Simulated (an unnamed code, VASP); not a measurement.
SnSe in VASP and in the unnamed code

The input POSCAR:

```
SnSe
1.0
    4.2853274191      0.0000000000      0.0000000000
    0.0000000000      4.2853274191      0.0160699778
    0.0000000000      0.0412150955     10.9906921300
Sn Se
2 2
Direct
    0.5000000000      0.0000000000      0.3722291100
    0.0000000000      0.5000000000      0.6277708900
    0.5000000000      0.0000000000      0.6160394900
    0.0000000000      0.5000000000      0.3839605100
```

File INCAR.step1:

```
  ALGO = Normal
  EDIFF = 1E-4
  ENCUT = 520
  GGA = PE
  ISMEAR = 0
  LASPH = True
  LCHARG = False
  LREAL = False
  LWAVE = True
  NBANDS = 28
  NELM = 80
  PREC = Accurate
  SIGMA = 0.05
```

INCAR.step2

```
  ALGO = Normal
  EDIFF = 1E-6
  ENCUT = 520
  ISIF = 2
  ISMEAR = 0
  ISTART = 1
  LASPH = True
  LCHARG = False
  LMIXTAU = True
  LREAL = False
  LWAVE = False
  METAGGA = R2SCAN
  NBANDS = 28
  NELM = 80
  PREC = Accurate
  SIGMA = 0.05
```

The input KPOINTS:

```
k-points
0
Gamma
  6 6 4
```

Input for the unnamed code:

```yaml
crystal:
  lattice:
    - [4.2853274191, 0.0, 0.0]
    - [0.0, 4.2853274191, 0.0160699778]
    - [0.0, 0.0412150955, 10.99069213]
  atoms:
    - { symbol: Sn, position: [0.5, 0.0, 0.37222911] }
    - { symbol: Sn, position: [0.0, 0.5, 0.62777089] }
    - { symbol: Se, position: [0.5, 0.0, 0.61603949] }
    - { symbol: Se, position: [0.0, 0.5, 0.38396051] }
basis:
  ecutwfc: 500
kpoints:
  mp_grid: { grid: [6, 6, 4] }
hamiltonian:
  xc: r2scan
scf:
  occupations: { method: gaussian, width: 0.05 }
output:
  forces: true
  stress: true
  eigenvalues: true
  write_density: true
  write_potential: true
  elf: true
  volumetric_format: npy
```

Change from the starting cell: strain +0.0075 x Voigt [0, 0, 0, 1, 0, 0], atoms carried along.

Alike in both runs: task single point; functional r2SCAN; k mesh 6 × 6 × 4; occupations gaussian, width 0.05 eV; no spin polarisation.

```csv
,VASP,unnamed code
version,VASP 6.6.1,unnamed code
potentials or method,"VASP PAW PBE potentials, release 64 (Sn_d, Se)","scalar-relativistic, plane waves, PAW"
plane-wave cutoff (eV),520,500
valence electrons in the cell,40,60
```

|  | VASP | unnamed code | unnamed code less VASP |
| --- | --- | --- | --- |
| gap on the k mesh at the Fermi level (eV) | 1.77 | 1.78 | +0.006 |
| least direct gap on the mesh (eV) | 1.77 | 1.78 | +0.006 |
| rms of the force components (eV/Å) | 0.013 | 0.012 | -0.0005 |

VASP's potentials were made for PBE, not for r2SCAN. Atom by atom the forces differ by 0.008 eV/Å (rms over components). VASP's potentials hold 40 valence electrons a cell and the unnamed code's 60, so a difference there can come from the potentials and not from the codes. The unnamed code's warnings: xc potential rough in thin density.

Cost of the runs:

|  | VASP | unnamed code |
| --- | --- | --- |
| wall time | not given | 28 s |
| run on | 1 core | 1 thread |
| processor | Intel Xeon Platinum 8375C (Ice Lake) | Intel Xeon 6975P-C (Granite Rapids) |
| launch command | `mpirun -np 1 vasp_std > vasp.out` | `dft run input.yaml --threads 1 --pin off --max-ram 2560MiB --backend cpu --events-out ev --progress --plain --runs-dir out` |

Each time is that of a single run on a host shared with other jobs, which can slow it. A run may also have computed things that aren't shown. The unnamed code was a development build.
